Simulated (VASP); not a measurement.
# Ge (P6_3/mmc) in VASP: further runs, part 2 of 2

VASP 6.6.1.

## 5. Relaxation of cell and atoms, PBEsol, target pressure 10 GPa, at which the enthalpy is minimised

Contents of INCAR:

```
ALGO = Normal ; EDIFF = 1E-7
EDIFFG = -0.01 ; ENCUT = 600
GGA = PS ; IBRION = 2
ISIF = 3 ; ISMEAR = -1
LASPH = True ; LCHARG = False
LREAL = False ; LWAVE = False
NELM = 80 ; NSW = 80
PREC = Accurate ; PSTRESS = 100.0
SIGMA = 0.05
```

Contents of KPOINTS:

```
k-points
0
Gamma
  8 8 4
```

Contents of POSCAR:

```
Ge
1.0
    3.9975858431      0.0000000000      0.0000000000
   -1.9987929216      3.4620108940      0.0000000000
    0.0000000000      0.0000000000      6.5993779500
Ge
4
Direct
    0.3333333333      0.6666666667      0.9370987500
    0.6666666667      0.3333333333      0.4370987500
    0.3333333333      0.6666666667      0.5629012500
    0.6666666667      0.3333333333      0.0629012500
```

Command:

```
$ cat potpaw_PBE.64/Ge_d/POTCAR > POTCAR
$ mpirun -np 1 vasp_std > vasp.out
```

Run time: 3.4 min. Hardware: 1 thread of Intel Xeon 6975P-C (Granite Rapids), shared host; peak memory 0.27 GiB.

The run converged. Its results:

| Quantity | Value |
| --- | --- |
| Free energy | -19.4053 eV |
| Relaxed volume | 20.35 Å³/atom |
| Relaxed cell | a = 3.847 Å, b = 3.847 Å, c = 6.353 Å, α = 90.00°, β = 90.00°, γ = 120.00° |
| Space group after relaxing (to 0.1 Å) | P6_3/mmc (No. 194) |
| Energy change on relaxing (the run minimises the enthalpy) | +68.1 meV/atom |
| Ionic steps | 9 |
| Pressure after relaxing | 10.0 GPa |
| Band gap on the k mesh | 0.03 eV |

The path:
| step | energy change (eV) | largest force (eV/Å) | pressure (GPa) | volume (Å³) |
| --- | --- | --- | --- | --- |
| 1 | 0.0000 | 0.0049 | -0.07 | 91.33 |
| 2 | 1.0662 | 0.0598 | 23.85 | 73.64 |
| 3 | 0.2646 | 0.0279 | 9.83 | 81.55 |
| 4 | 0.2763 | 0.0287 | 10.06 | 81.36 |
| 5 | 0.2764 | 0.0031 | 10.08 | 81.36 |
| 6 | 0.2765 | 0.0069 | 10.08 | 81.36 |
| 7 | 0.2692 | 0.0066 | 9.91 | 81.47 |
| 8 | 0.2709 | 0.0038 | 9.94 | 81.44 |
| 9 | 0.2725 | 0.0008 | 9.98 | 81.42 |

Final structure:
```
CELL_PARAMETERS angstrom
3.84676 0.00000 0.00000
-1.92338 3.33139 0.00000
0.00000 0.00000 6.35329
ATOMIC_POSITIONS crystal
Ge 0.33333 0.66667 0.93678
Ge 0.66667 0.33333 0.43678
Ge 0.33333 0.66667 0.56322
Ge 0.66667 0.33333 0.06322
```

Levels at points of the mesh, in eV from the valence-band top:
```csv
k point,band 26,band 27,band 28,band 29,band 30,band 31
"(0.00, 0.00, 0.00)",-0.37,0.00,0.00,0.03,0.88,2.06
"(0.50, 0.00, 0.00)",-3.66,-3.47,-1.79,0.16,1.80,3.29
"(0.00, 0.00, 0.50)",-1.14,-1.14,-1.14,0.88,0.88,3.27
"(0.50, 0.00, 0.50)",-3.04,-2.92,-2.92,0.37,0.37,1.78
```

Caveat: the cell is relaxed towards a set pressure, so the run minimises the enthalpy, not the energy; the PAW data sets were made with another functional, which shifts forces and pressure a little.

## 6. Relaxation of cell and atoms, PBEsol, target pressure 20 GPa, at which the enthalpy is minimised

Contents of INCAR:

```
SYSTEM = Ge
ALGO = Normal
EDIFF = 1E-6
EDIFFG = -0.01
ENCUT = 600
GGA = PS
IBRION = 2
ISIF = 3
ISMEAR = -1
LASPH = .TRUE.
LCHARG = .FALSE.
LREAL = .FALSE.
LWAVE = .FALSE.
NELM = 60
NSW = 80
PREC = Accurate
PSTRESS = 200.0
SIGMA = 0.05
```

Contents of KPOINTS:

```
k-points
0
G
  8 8 4
  0 0 0
```

POSCAR is that of step 5.

Potentials or basis: VASP PAW PBE potentials, release 64 (Ge_d).

Command:

```
$ cat potpaw_PBE.64/Ge_d/POTCAR > POTCAR
$ mpirun -np 1 vasp_std > vasp.out
```

OUTCAR:

```text
SYSTEM = Ge
   EDIFF = 1E-6
   EDIFFG = -0.01
   ENCUT = 600
   GGA = PS
   IBRION = 2
   ISIF = 3
   ISMEAR = -1
   LASPH = .TRUE.
   LREAL = .FALSE.
   NELM = 60
   NSW = 80
   PREC = Accurate
   PSTRESS = 200.0

 ion  position               nearest neighbor table
   1  0.333  0.667  0.937-   4 2.45   4 2.45   4 2.45   3 2.47
   2  0.667  0.333  0.437-   3 2.45   3 2.45   3 2.45   4 2.47
   3  0.333  0.667  0.563-   2 2.45   2 2.45   2 2.45   1 2.47
   4  0.667  0.333  0.063-   1 2.45   1 2.45   1 2.45   2 2.47

  LATTYP: Found a hexagonal cell.
 ALAT       =     3.9975858431
 C/A-ratio  =     1.6508408347

  Lattice vectors:

 A1 = (   3.9975858431,   0.0000000000,   0.0000000000)
 A2 = (  -1.9987929216,   3.4620108940,   0.0000000000)
 A3 = (   0.0000000000,   0.0000000000,   6.5993779500)

Analysis of symmetry for initial positions (statically):
=====================================================================
 Subroutine PRICEL returns:
 Original cell was already a primitive cell.

 Routine SETGRP: Setting up the symmetry group for a
 hexagonal supercell.

 Subroutine GETGRP returns: Found 24 space group operations
 (whereof 12 operations were pure point group operations)
 out of a pool of 24 trial point group operations.

[... 170 lines left out ...]

------------------------ aborting loop because EDIFF is reached ----------------------------------------

  FORCE on cell =-STRESS in cart. coord.  units (eV):
  Direction    XX          YY          ZZ          XY          YZ          ZX
  --------------------------------------------------------------------------------------
  -------------------------------------------------------------------------------------
  Total       -0.0038699     -0.0038699     -0.1844950      0.0000000     -0.0000000      0.0000000
  in kB       -0.0678855     -0.0678855     -3.2364280      0.0000000     -0.0000000      0.0000000
  external PRESSURE =    -201.1240663 kB  Pullay stress =     200.0000000 kB
[... 27 lines left out ...]
--------------------------------------- Ionic step        2  -------------------------------------------

 number of electron      55.9999989 magnetization

 E-fermi :  10.1323     XC(G=0): -12.3960

 val. band max:       10.0744303752   @ k =   0.1250   0.0000   0.0000
 cond. band min:      10.1345746922   @ k =   0.0000   0.0000   0.0000
 fundamental gap:      0.0601443170
 Fermi energy:        10.1323135993

 k-point     1 :       0.0000    0.0000    0.0000
  band No.  band energies     occupation
      1     -15.9343      2.00000
      2     -15.9343      2.00000
      3     -15.8315      2.00000
      4     -15.8119      2.00000
      5     -15.8119      2.00000
      6     -15.8026      2.00000
[... 1094 lines left out ...]
--------------------------------------- Ionic step        8  -------------------------------------------

 number of electron      56.0000015 magnetization

 Free energy of the ion-electron system (eV)
  ---------------------------------------------------
  ext. energy  EPLUGINS =         0.00000000
  ---------------------------------------------------
  free energy    TOTEN  =       -18.86069967 eV

  energy without entropy =      -18.85858858  energy(sigma->0) =      -18.85964412

 E-fermi :   7.0611     XC(G=0): -11.0226

 val. band max:        6.6547368625   @ k =   0.1250   0.0000   0.0000
 cond. band min:       7.0918802782   @ k =   0.0000   0.0000   0.0000
 fundamental gap:      0.4371434157
 Fermi energy:         7.0611336603

 k-point     1 :       0.0000    0.0000    0.0000
  band No.  band energies     occupation
      1     -18.3723      2.00000
      2     -18.3723      2.00000
      3     -18.3099      2.00000
      4     -18.3064      2.00000
      5     -18.3064      2.00000
      6     -18.2981      2.00000
[... 890 lines left out ...]
  energy  without entropy=      -18.8585885755  energy(sigma->0) =      -18.85964412

  enthalpy is  TOTEN    =        -9.4411957912 eV   P V=        9.4195038803

 reached required accuracy - stopping structural energy minimisation
```

OSZICAR:

```text
N       E                     dE             d eps       ncg     rms          rms(c)
DAV:   1     0.517711907406E+03    0.51771E+03   -0.31179E+04  2236   0.507E+03
DAV:   2     0.692770360645E+02   -0.44843E+03   -0.44153E+03  1980   0.913E+02
DAV:   3    -0.151586262661E+02   -0.84436E+02   -0.83739E+02  2266   0.229E+02
[... 64 lines left out ...]
DAV:   2    -0.188620325877E+02    0.25051E-02   -0.69556E-03  2403   0.160E+00    0.219E-01
DAV:   3    -0.188606233140E+02    0.14093E-02   -0.35546E-03  2640   0.895E-01    0.318E-02
DAV:   4    -0.188607100941E+02   -0.86780E-04   -0.12576E-03  2073   0.482E-01    0.210E-02
DAV:   5    -0.188606994034E+02    0.10691E-04   -0.68662E-05  2341   0.105E-01    0.736E-03
DAV:   6    -0.188606996786E+02   -0.27514E-06   -0.10908E-05  2028   0.395E-02    0.274E-03
DAV:   7    -0.188606996716E+02    0.69940E-08   -0.75238E-07  1013   0.143E-02
   8 F= -.94411958E+01 E0= -.94401402E+01  d E =-.335920E-03
```

Wall time 2.8 min (1 thread of Intel Xeon 6975P-C (Granite Rapids), shared host); peak memory 0.27 GiB.

What came out:

```
Free energy                                                : -18.8607 eV
Relaxed volume                                             : 18.86 Å³/atom
Relaxed cell                                               : a = 3.747 Å, b = 3.747 Å, c = 6.204 Å, α = 90.00°, β = 90.00°, γ = 120.00°
Space group after relaxing (to 0.1 Å)                      : P6_3/mmc (No. 194)
Energy change on relaxing (the run minimises the enthalpy) : +204.3 meV/atom
Ionic steps                                                : 8
Pressure after relaxing                                    : 20.0 GPa
Band gap on the k mesh                                     : 0.02 eV (least direct gap 0.26 eV)
```

Forces on the atoms (eV/Å):
```
Ge   0.000  0.000 -0.003
Ge   0.000  0.000 -0.003
Ge   0.000  0.000  0.003
Ge   0.000  0.000  0.003
```

Stress tensor (GPa, compression positive):
```
20.00  0.00  0.00
 0.00 20.00  0.00
 0.00  0.00 20.08
```

The path:
| step | energy change (eV) | largest force (eV/Å) | pressure (GPa) | volume (Å³) |
| --- | --- | --- | --- | --- |
| 1 | 0.0000 | 0.0046 | -0.11 | 91.33 |
| 2 | 5.6879 | 0.2198 | 83.66 | 58.44 |
| 3 | 0.7045 | 0.0704 | 18.15 | 76.41 |
| 4 | 0.7884 | 0.0750 | 19.42 | 75.70 |
| 5 | 0.8280 | 0.0771 | 20.16 | 75.38 |
| 6 | 0.8284 | 0.0112 | 20.12 | 75.37 |
| 7 | 0.8285 | 0.0174 | 20.14 | 75.37 |
| 8 | 0.8171 | 0.0026 | 20.02 | 75.46 |

Final structure:
```
Ge
1.0
     3.74745    0.00000    0.00000
    -1.87373    3.24539    0.00000
     0.00000    0.00000    6.20449
Ge
4
Direct
  0.33333 0.66667 0.93635
  0.66667 0.33333 0.43635
  0.33333 0.66667 0.56365
  0.66667 0.33333 0.06365
```

Caveat: the cell is relaxed towards a set pressure, so the run minimises the enthalpy, not the energy; the volume moved by over 15 % at a fixed basis, so the end points are rough; the smearing spreads over this small gap; the PAW data sets were made with another functional, which shifts forces and pressure a little. A k mesh can miss the band edges.

## 7. The runs side by side

| task | level | cell | k mesh | cutoff (eV) | grid for exact exchange (PRECFOCK) | share of exact exchange | screening parameter | gap on the mesh (eV) | pressure (GPa) | largest force (eV/Å) |
| --- | --- | --- | --- | --- | --- | --- | --- | --- | --- | --- |
| single point | PBEsol-based global hybrid with 25 % exact exchange | as given | 4 × 4 × 2 | 520 | Normal | 0.25 | - | 1.09 | -2.1 | 0.03 |
| single point | PBE-based screened hybrid with 25 % exact exchange | as given | 4 × 4 × 2 | 520 | Normal | 0.25 | 0.3 1/Å | 0.29 | 0.7 | 0.02 |
| single point | PBE0 | as given | 6 × 6 × 4 | 520 | Normal | 0.25 | - | 1.02 | 0.1 | - |
| relaxation of cell and atoms | PBEsol | relaxed to 10 GPa | 8 × 8 × 4 | 600 | - | - | - | 0.03 | 10.0 | - |
| relaxation of cell and atoms | PBEsol | relaxed to 20 GPa | 8 × 8 × 4 | 600 | - | - | - | 0.02 | 20.0 | - |

Alike in all rows: potentials or basis VASP PAW PBE potentials, release 64 (Ge_d); no spin polarisation; smearing fermi-dirac 0.05 eV.

Caveats: some runs use coarse meshes; the PAW data sets were made with another functional, which shifts forces and pressure a little; the cell is relaxed towards a set pressure, so the run minimises the enthalpy, not the energy (at least some runs); the volume moved by over 15 % at a fixed basis, so the end points are rough (at least some runs); the smearing spreads over this small gap (at least some runs).

Total energies depend on the potentials used, so only differences within one code and one set of settings carry meaning.

The gap in the log of VASP goes by the Fermi energy; the results here count the filled bands.